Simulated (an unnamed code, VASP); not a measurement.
One calculation of BaO, two programs

INCAR

```
SYSTEM = BaO
PREC = Accurate
ENCUT = 600
EDIFF = 1E-6
ISMEAR = 0
SIGMA = 0.05
LREAL = .False.
LASPH = .True.
NELM = 120
ALGO = Normal
ISIF = 2
LWAVE = .False.
LCHARG = .False.
GGA = PS
NBANDS = 15
GGA_COMPAT = .False.
```

The input KPOINTS:

```
Automatic mesh
0
Gamma
  8 8 8
  0 0 0
```

Contents of POSCAR:

```
BaO
1.0
    0.0000000000      2.5300000000      2.5300000000
    2.5300000000      0.0000000000      2.5300000000
    2.5300000000      2.5300000000      0.0000000000
Ba O
1 1
Direct
    0.0000000000      0.0000000000      0.0000000000
    0.5000000000      0.5000000000      0.5000000000
```

Input for the unnamed code:

```yaml
crystal:
  lattice:
    - [0.0, 2.53, 2.53]
    - [2.53, 0.0, 2.53]
    - [2.53, 2.53, 0.0]
  atoms:
    - { symbol: Ba, position: [0.0, 0.0, 0.0] }
    - { symbol: O, position: [0.5, 0.5, 0.5] }
basis:
  ecutwfc: 420
kpoints:
  mp_grid: { grid: [8, 8, 8] }
hamiltonian:
  xc: pbesol
scf:
  occupations: { method: gaussian, width: 0.05 }
output:
  forces: true
  stress: true
  eigenvalues: true
```

Change from the starting cell: strain -0.080 along x and y, -0.080 along z, atoms carried along.

Alike in both runs: task single point; functional PBEsol; k mesh 8 × 8 × 8; occupations gaussian, width 0.05 eV; no spin polarisation.

|  | VASP | unnamed code |
| --- | --- | --- |
| version | VASP 6.6.1 | unnamed code |
| potentials or method | VASP PAW PBE potentials, release 64 (Ba_sv, O) | scalar-relativistic, plane waves, PAW |
| plane-wave cutoff (eV) | 600 | 420 |
| valence electrons in the cell | 16 | 16 |

The unnamed code gave:

```
gap on the k mesh at the Fermi level (eV) : 0.53
least direct gap on the mesh (eV)         : 0.53
pressure (GPa)                            : 33.3
```

Problem. Estimate VASP's values.

Solution. gap on the k mesh at the Fermi level (eV): 0.41; least direct gap on the mesh (eV): 0.41; pressure (GPa): 38.6.

VASP's potentials were made for PBE, not for PBEsol. The pressures are high and differ by over a tenth, so treat them with care.

Neither program's run includes spin-orbit coupling.
